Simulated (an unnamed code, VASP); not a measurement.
# Ge in VASP and in the unnamed code

```
CELL_PARAMETERS angstrom
3.70400 0.00000 0.00000
-1.85200 3.20776 0.00000
0.00000 0.00000 28.00000
ATOMIC_POSITIONS crystal
Ge 0.33333 0.66667 0.51020
Ge 0.66667 0.33333 0.48980
```

Alike in both runs: task single point; functional LDA; k mesh 12 × 12 × 1; occupations gaussian, width 0.1 eV; no spin polarisation.

|  | VASP | unnamed code |
| --- | --- | --- |
| version | VASP 6.6.1 | unnamed code |
| potentials or method | VASP PAW LDA potentials, release 64 (Ge_d), cutoff 520 eV | scalar-relativistic, plane waves, PAW |
| valence electrons in the cell | 28 | 28 |

```tsv
	VASP	unnamed code	unnamed code less VASP
gap on the k mesh at the Fermi level (eV)	none	none	-
rms of the force components (eV/Å)	0.507	0.496	-0.0112
```

LDA's correlation is that of Perdew and Zunger in VASP and of Perdew and Wang (1992) in the unnamed code. Atom by atom the forces differ by 0.011 eV/Å (rms over components). A gap of «none» marks a metal or a gap that the smearing closes.

Cost of the runs:

|  | VASP | unnamed code |
| --- | --- | --- |
| wall time | not given | 5.2 s |
| run on | 1 core | 1 thread |
| processor | AMD EPYC 7R43 (Zen 3) | Arm Neoverse V2 |
| launch command | `mpirun -np 1 vasp_std > vasp.out` | `dft run input.yaml --threads 1 --pin off --max-ram 3072MiB --backend cpu --events-out ev --progress --plain --runs-dir out` |

Each time is that of a single run on a shared host, so it is rough. A run may also have computed things that aren't shown. The unnamed code was a development build.
